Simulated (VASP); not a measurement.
## ZrO2: single point with PBE

ZrO2:

```xyz
3
Lattice="0.0000 2.5451 2.5451 2.5451 0.0000 2.5451 2.5451 2.5451 0.0000" Properties=species:S:1:pos:R:3 pbc="T T T"
Zr    0.0000    0.0000    0.0000
O     3.8176    3.8176    3.8176
O     1.2725    1.2725    1.2725
```

```json
{
  "Program": "VASP 6.6.1",
  "Task": "single point",
  "Functional": "PBE",
  "Potentials or basis": "VASP PAW PBE potentials, release 64 (Zr_sv, O)",
  "Cutoff": "600 eV",
  "k mesh": "9 × 9 × 9",
  "Occupations": "gaussian, width 0.015 eV",
  "Spin": "no spin polarisation",
  "Dipole correction": "no",
  "Further INCAR settings": "ALGO = Normal; EDIFF = 1e-06; NBANDS = 19"
}
```

The pressure is 3.8 GPa and the band gap on the k mesh is 3.40 eV (least direct gap 3.88 eV).

Levels at points of the mesh, in eV from the valence-band top:
```
           k point  band 10  band 11  band 12  band 13  band 14  band 15
(0.00, 0.00, 0.00)    -0.48    -0.48    -0.48     3.40     3.40     6.63
```

Run time: 32 s on 1 thread of Intel Xeon 8259CL, with other jobs on the host, peak memory 0.18 GiB.

Caveat: the cell stands under pressure; an odd mesh through Γ misses points on the zone boundary, where band edges can lie.
